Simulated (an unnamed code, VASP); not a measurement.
## Al in VASP and in the unnamed code

```
Al
1.0
     5.98902    0.00000    5.98902
     5.98902    5.98902    0.00000
     0.00000    5.98902    5.98902
Al
26
Cartesian
  1.9869 1.9869 0.0000
  4.0021 4.0021 0.0000
  1.9869 0.0000 1.9869
  3.9942 1.9948 1.9948
  5.9890 4.0021 1.9869
  4.0021 0.0000 4.0021
  5.9890 1.9869 4.0021
  7.9838 3.9942 3.9942
  0.0000 1.9869 1.9869
  1.9948 3.9942 1.9948
  4.0021 5.9890 1.9869
  1.9948 1.9948 3.9942
  3.9942 3.9942 3.9942
  5.9890 5.9890 3.9887
  4.0021 1.9869 5.9890
  5.9890 3.9887 5.9890
  7.9893 5.9890 5.9890
  0.0000 4.0021 4.0021
  1.9869 5.9890 4.0021
  3.9942 7.9838 3.9942
  1.9869 4.0021 5.9890
  3.9887 5.9890 5.9890
  5.9890 7.9893 5.9890
  3.9942 3.9942 7.9838
  5.9890 5.9890 7.9893
  7.9838 7.9838 7.9838
```

Change from the starting cell: Al vacancy (site a), charge +0, atoms relaxed at the host's cell.

Alike in both runs: functional r2SCAN; k mesh 4 × 4 × 4; occupations gaussian, width 0.1 eV; no spin polarisation.

The unnamed code relaxed the structure, and its values are those at the end. VASP's run is a single point on that final structure, the one shown.

|  | VASP | unnamed code |
| --- | --- | --- |
| version | VASP 6.6.1 | unnamed code |
| potentials or method | VASP PAW PBE potentials, release 64 (Al) | scalar-relativistic, plane waves, PAW |
| plane-wave cutoff (eV) | 520 | 500 |
| valence electrons in the cell | 78 | 78 |

```csv
,VASP,unnamed code,unnamed code less VASP
gap on the k mesh at the Fermi level (eV),none,none,-
rms of the force components (eV/Å),0.003,0.005,+0.0014
```

VASP's potentials were made for PBE, not for r2SCAN. A gap of «none» marks a metal or a gap that the smearing closes. The functional is the same, so the differences come from potentials, cutoffs and numerics.

Run times:

|  | VASP | unnamed code |
| --- | --- | --- |
| wall time | not given | 13 s |
| run on | 1 core | 8 threads |
| processor | Intel Xeon 6975P-C (Granite Rapids) | Intel Xeon Platinum 8259CL (Skylake/Cascade Lake) |
| launch command | `mpirun -np 1 vasp_std > vasp.out` | `dft run input.yaml --threads 8 --pin off --max-ram 20480MiB --backend cpu --events-out ev --progress --plain --runs-dir out` |

Each run was timed once on a host shared with other jobs, which can slow it. The unnamed code's time covers its whole relaxation, of 2 steps. The unnamed code was a development build. These times show the scale of the cost.
